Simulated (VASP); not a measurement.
# La2O3 in VASP: notebook, part 2 of 2

VASP 6.6.1.

**5. Relaxation of cell and atoms, PBEsol, target pressure 2 GPa, at which the enthalpy is minimised**

This run uses another cell than the first one, of 22.45 Å³/atom.

INCAR

```
PREC = Accurate
ENCUT = 600
EDIFF = 1E-6
ISMEAR = 0
SIGMA = 0.01
LREAL = F
LASPH = T
NELM = 100
ALGO = Normal
ISIF = 3
LWAVE = F
LCHARG = F
GGA = PS
IBRION = 2
NSW = 80
EDIFFG = -0.02
PSTRESS = 20.0
```

KPOINTS

```
Automatic mesh
0
Gamma
  3 3 6
```

POSCAR

```
La2O3
1.0
    6.2667802800      0.0000000000      0.0000000000
   -3.1333901400      5.4271909200      0.0000000000
    0.0000000000      0.0000000000      3.2997660000
La O
2 3
Direct
    0.3333333300      0.6666666700      0.5000000000
    0.6666666700      0.3333333300      0.5000000000
    0.4919860000      0.4919860000      0.0000000000
    0.0000000000      0.5080140000      0.0000000000
    0.5080140000      0.0000000000      0.0000000000
```

Run with:

```console
cat potpaw_PBE.64/La/POTCAR potpaw_PBE.64/O/POTCAR > POTCAR
mpirun -np 1 vasp_std > vasp.out
```

It took 3.5 min on 1 thread of Intel Xeon 6975P-C (Granite Rapids), shared host; peak memory 0.3 GiB.

Results (log left out):

* Free energy: -42.4566 eV
* Relaxed volume: 21.84 Å³/atom
* Relaxed cell: a = 6.237 Å, b = 6.237 Å, c = 3.241 Å, α = 90.00°, β = 90.00°, γ = 120.00°
* Space group after relaxing (to 0.1 Å): P6/mmm (No. 191)
* Energy change on relaxing (the run minimises the enthalpy): -1.9 meV/atom
* Ionic steps: 12
* Pressure after relaxing: 2.1 GPa
* Band gap on the k mesh: 1.27 eV (least direct gap 1.89 eV)

Step by step:
```
step  energy change (eV)  largest force (eV/Å)  pressure (GPa)  volume (Å³)
   1              0.0000                0.0617           -1.28       112.23
   2              0.1299                0.0243            7.31       104.91
   3             -0.0046                0.0466            2.04       109.08
   4             -0.0038                0.0462            2.10       109.02
   5             -0.0059                0.0450            2.03       109.16
   6             -0.0081                0.0433            1.95       109.32
   7             -0.0086                0.0412            1.94       109.33
   8             -0.0099                0.0301            1.91       109.35
   9             -0.0118                0.0151            1.84       109.41
  10             -0.0123                0.0178            1.65       109.51
  11             -0.0124                0.0043            1.78       109.44
  12             -0.0094                0.0001            2.07       109.18
```

Final structure:
```
La O
1.0
     6.23696    0.00000    0.00000
    -3.11848    5.40137    0.00000
     0.00000    0.00000    3.24093
La O
2 3
Cartesian
  0.0000 3.6009 1.6205
  3.1185 1.8005 1.6205
  1.5593 2.7008 3.2409
  -1.5592 2.7006 0.0000
  3.1184 0.0000 0.0000
```

Levels at points of the mesh, in eV from the valence-band top:
| k point | band 16 | band 17 | band 18 | band 19 | band 20 | band 21 | band 22 | band 23 | band 24 |
| --- | --- | --- | --- | --- | --- | --- | --- | --- | --- |
| (0.00, 0.00, 0.00) | -2.23 | -1.17 | -1.17 | -0.96 | -0.62 | 1.27 | 3.39 | 3.95 | 3.95 |
| (0.00, 0.00, 0.50) | -1.65 | -1.45 | -1.45 | -0.54 | 0.00 | 4.35 | 4.37 | 4.37 | 4.37 |

Caveat: the cell is relaxed towards a set pressure, so the run minimises the enthalpy, not the energy; the PAW data sets were made with another functional, which shifts forces and pressure a little; spin-orbit coupling is left out, which moves the levels of the heavy elements.

**6. Relaxation of cell and atoms, PBEsol, target pressure 4 GPa, at which the enthalpy is minimised**

This run uses another cell than the first one, of 22.45 Å³/atom.

INCAR

```
  PREC = Accurate
  ENCUT = 600
  EDIFF = 1E-6
  ISMEAR = 0
  SIGMA = 0.01
  LREAL = False
  LASPH = True
  NELM = 60
  ALGO = Normal
  ISIF = 3
  LWAVE = False
  LCHARG = False
  GGA = PS
  IBRION = 2
  NSW = 80
  EDIFFG = -0.02
  PSTRESS = 40.0
```

KPOINTS is that of step 5.

POSCAR is that of step 5.

Potentials or basis: VASP PAW PBE potentials, release 64 (La, O).

Run with:

```console
cat potpaw_PBE.64/La/POTCAR potpaw_PBE.64/O/POTCAR > POTCAR
mpirun -np 1 vasp_std > vasp.out
```

Wall time 4.6 min (1 thread of Intel Xeon 6975P-C (Granite Rapids), shared host); peak memory 0.29 GiB.

The run converged. Its results:

```yaml
Free_energy: -42.4186 eV
Relaxed_volume: 21.43 Å³/atom
Relaxed_cell: a = 6.185 Å, b = 6.185 Å, c = 3.234 Å, α = 90.00°, β = 90.00°, γ = 120.00°
Space_group_after_relaxing_to_0.1_Å: P6/mmm (No. 191)
Energy_change_on_relaxing_the_run_minimises_the_enthalpy: +5.7 meV/atom
Ionic_steps: 18
Pressure_after_relaxing: 3.9 GPa
Band_gap_on_the_k_mesh: 1.18 eV (least direct gap 1.85 eV)
```

Stress tensor (GPa, compression positive):
```
3.97 0.00 0.00
0.00 3.97 0.00
0.00 0.00 3.89
```

Step by step:
```
step  energy change (eV)  largest force (eV/Å)  pressure (GPa)  volume (Å³)
   1              0.0000                0.0617           -1.28       112.23
   2              0.4034                0.0023           13.24       100.61
   3              0.0261                0.0381            3.79       107.39
   4              0.0284                0.0376            3.89       107.29
   5              0.0309                0.0371            4.01       107.20
   6              0.0354                0.0345            4.11       106.99
   7              0.0380                0.0334            4.15       106.88
   8              0.0372                0.0333            4.15       106.91
   9              0.0307                0.0335            3.85       107.17
  10              0.0321                0.0342            3.91       107.11
  11              0.0313                0.0322            3.91       107.13
  12              0.0289                0.0276            3.90       107.21
  13              0.0248                0.0192            3.87       107.35
  14              0.0254                0.0174            3.90       107.32
  15              0.0274                0.0129            3.98       107.23
  16              0.0317                0.0031            4.13       107.04
  17              0.0325                0.0019            4.16       107.01
  18              0.0285                0.0002            3.94       107.16
```

Final structure:
```
CELL_PARAMETERS angstrom
6.18519 0.00000 0.00000
-3.09259 5.35653 0.00000
0.00000 0.00000 3.23444
ATOMIC_POSITIONS crystal
La 0.33333 0.66667 0.50000
La 0.66667 0.33333 0.50000
O 0.49997 0.49997 0.00000
O 0.00000 0.50003 0.00000
O 0.50003 0.00000 0.00000
```

Levels at points of the mesh, in eV from the valence-band top:
```tsv
k point	band 17	band 18	band 19	band 20	band 21	band 22	band 23	band 24
(0.00, 0.00, 0.00)	-1.24	-1.24	-1.05	-0.67	1.18	3.34	3.93	3.93
(0.00, 0.00, 0.50)	-1.56	-1.56	-0.63	0.00	4.31	4.31	4.31	4.38
```

Caveat: the cell is relaxed towards a set pressure, so the run minimises the enthalpy, not the energy; the PAW data sets were made with another functional, which shifts forces and pressure a little; spin-orbit coupling is left out, which moves the levels of the heavy elements. A k mesh can miss the band edges.

**7. Summary**

| task | cell | cutoff (eV) | gap on the mesh (eV) | pressure (GPa) |
| --- | --- | --- | --- | --- |
| single point | a = 6.245, b = 6.245, c = 3.242 Å, angles 90.0, 90.0, 120.0°, 5 atoms, atomic positions A | 520 | 1.29 | 1.8 |
| single point | a = 6.303, b = 6.303, c = 3.252 Å, angles 90.0, 90.0, 120.0°, 5 atoms, atomic positions A | 520 | 1.39 | -0.1 |
| relaxation of cell and atoms | relaxed from a = 6.267, b = 6.267, c = 3.300 Å, angles 90.0, 90.0, 120.0°, 5 atoms, atomic positions B | 600 | 1.38 | 0.0 |
| relaxation of cell and atoms | relaxed to 2 GPa from a = 6.267, b = 6.267, c = 3.300 Å, angles 90.0, 90.0, 120.0°, 5 atoms, atomic positions B | 600 | 1.27 | 2.1 |
| relaxation of cell and atoms | relaxed to 4 GPa from a = 6.267, b = 6.267, c = 3.300 Å, angles 90.0, 90.0, 120.0°, 5 atoms, atomic positions B | 600 | 1.18 | 3.9 |

Alike in all rows: level PBEsol; potentials or basis VASP PAW PBE potentials, release 64 (La, O); no spin polarisation; k mesh 3 × 3 × 6; smearing gaussian 0.01 eV.

Caveats: the PAW data sets were made with another functional, which shifts forces and pressure a little; spin-orbit coupling is left out, which moves the levels of the heavy elements; the cell is relaxed towards a set pressure, so the run minimises the enthalpy, not the energy (at least some runs).

Absolute energies hang on the potentials; compare differences alone.
